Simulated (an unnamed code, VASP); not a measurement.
# One calculation of PbF2, two programs

INCAR

```
SYSTEM = PbF2
ALGO     = Normal         ! electronic algorithm
EDIFF    = 1E-6           ! SCF threshold, eV
ENCUT    = 520            ! plane-wave cutoff, eV
GGA      = PE             ! functional
ISIF     = 2              ! what is computed and relaxed
ISMEAR   = 0              ! smearing method
IVDW     = 12             ! dispersion correction
LASPH    = .TRUE.         ! aspherical terms in the spheres
LCHARG   = .FALSE.        ! write CHGCAR
LREAL    = .FALSE.        ! projectors in reciprocal space
LWAVE    = .FALSE.        ! write WAVECAR
NBANDS   = 21             ! bands
NELM     = 100            ! most SCF steps
PREC     = Accurate       ! precision mode
SIGMA    = 0.05           ! smearing width, eV
```

Contents of KPOINTS:

```
k-points
0
G
  8 8 8
  0 0 0
```

File POSCAR:

```
PbF2
1.0
    0.0000000000      2.9253022500      3.0589455000
    2.9253022500      0.0000000000      3.0589455000
    2.9253022500      2.9253022500      0.0000000000
Pb F
1 2
Direct
    0.0000000000      0.0000000000      0.0000000000
    0.2500000000      0.2500000000      0.2500000000
    0.7500000000      0.7500000000      0.7500000000
```

Input for the unnamed code:

```yaml
crystal:
  lattice:
    - [0.0, 2.92530225, 3.0589455]
    - [2.92530225, 0.0, 3.0589455]
    - [2.92530225, 2.92530225, 0.0]
  atoms:
    - { symbol: Pb, position: [0.0, 0.0, 0.0] }
    - { symbol: F, position: [0.25, 0.25, 0.25] }
    - { symbol: F, position: [0.75, 0.75, 0.75] }
basis:
  ecutwfc: 420
kpoints:
  mp_grid: { grid: [8, 8, 8] }
hamiltonian:
  xc: pbe
  dispersion: d3bj
scf:
  occupations: { method: gaussian, width: 0.05 }
output:
  forces: true
  stress: true
  eigenvalues: true
```

Change from the starting cell: strain -0.015 along x and y, +0.030 along z, atoms carried along.

Alike in both runs: task single point; functional PBE; dispersion D3(BJ); k mesh 8 × 8 × 8; occupations gaussian, width 0.05 eV; no spin polarisation.

|  | VASP | unnamed code |
| --- | --- | --- |
| version | VASP 6.6.1 | unnamed code |
| potentials or method | VASP PAW PBE potentials, release 64 (Pb_d, F) | scalar-relativistic, plane waves, PAW |
| plane-wave cutoff (eV) | 520 | 420 |
| valence electrons in the cell | 28 | 28 |

|  | VASP | unnamed code | unnamed code less VASP |
| --- | --- | --- | --- |
| gap on the k mesh at the Fermi level (eV) | 4.30 | 4.30 | +0.004 |
| least direct gap on the mesh (eV) | 4.51 | 4.51 | +0.003 |
| pressure (GPa) | 0.6 | 0.8 | +0.21 |
| traceless stress, the component that is largest in VASP (GPa) | -1.58 | -1.58 | +0.003 |

Neither program's run includes spin-orbit coupling.

Cost of the runs:

|  | unnamed code | VASP |
| --- | --- | --- |
| wall time | 3.2 s | not given |
| run on | 1 thread | 1 core |
| processor | not recorded | Intel Xeon 6975P-C (Granite Rapids) |
| launch command | `dft run input.yaml --threads 1 --pin off --max-ram 1228MiB --backend cpu --events-out ev --progress --plain --runs-dir out` | `mpirun -np 1 vasp_std > vasp.out` |

Each run was timed once on a shared host, so it is rough. A time includes anything else that the run computed. The unnamed code was a development build.
